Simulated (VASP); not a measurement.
TbSbO4: single point with PBE

Crystal: TbSbO4.

```
Tb Sb O
1.0
     2.94490   -3.07523    0.00000
     2.94490    3.07523    0.00000
     0.00000    0.00000    4.30822
Tb Sb O
1 1 4
Direct
  0.00000 0.00000 0.00000
  0.50000 0.50000 0.50000
  0.33586 0.66414 0.00000
  0.66414 0.33586 0.00000
  0.50000 0.00000 0.50000
  0.00000 0.50000 0.50000
```

The cell was generated, and may not be a known phase.

```
Program             : VASP 6.6.1
Task                : single point
Functional          : PBE
Potentials or basis : VASP PAW PBE potentials, release 64 (Tb_3, Sb, O), 4f in core
Cutoff              : 600 eV
k mesh              : 4 × 4 × 4
Occupations         : gaussian, width 0.1 eV
Spin                : no spin polarisation
```

```yaml
Pressure: -0.4 GPa
Largest_force: 0.264 eV/Å
Band_gap_on_the_k_mesh: zero (bands 19 and 20 overlap by 1.20 eV)
```

Forces on the atoms (eV/Å):
```
Tb   0.000  0.000  0.000
Sb   0.000  0.000  0.000
O    0.000 -0.264  0.000
O    0.000  0.264  0.000
O    0.000  0.000  0.000
O    0.000  0.000  0.000
```

Stress tensor (GPa, compression positive):
```
-0.68  0.00  0.00
 0.00  0.32  0.00
 0.00  0.00 -0.84
```

Levels at points of the mesh, in eV from the Fermi level:
```
           k point  band 16  band 17  band 18  band 19  band 20  band 21  band 22  band 23
(0.00, 0.00, 0.00)    -2.32    -2.12    -1.72    -1.02     0.88     2.10     3.17     3.43
(0.50, 0.00, 0.00)    -1.57    -1.51    -1.45    -0.92     1.02     3.23     3.39     4.19
(0.50, 0.50, 0.00)    -1.58    -0.62    -0.25     0.78     2.83     3.57     3.98     4.60
(0.00, 0.00, 0.50)    -2.24    -1.24    -0.43    -0.23     0.87     3.67     4.55     5.46
(0.50, 0.00, 0.50)    -1.52    -1.48    -1.21    -0.76     1.42     3.97     4.13     4.63
(0.50, 0.50, 0.50)    -1.33    -1.04    -0.82     0.87     1.70     2.61     3.41     4.63
```

Run time: 60 s on 1 thread of AMD EPYC 7R13 Processor (Zen 3), on a shared host, peak memory 0.21 GiB.

Caveat: the k points lie up to 0.37 Å⁻¹ apart, too coarse for converged energies and pressures of a metal; spin-orbit coupling is left out, which moves the levels of the heavy elements; the 4f electrons are frozen in the core, so they carry no moment and show no levels; the run has no spin polarisation. Spin polarisation is off, so any magnetic state and its effect on volume and gap are missing.
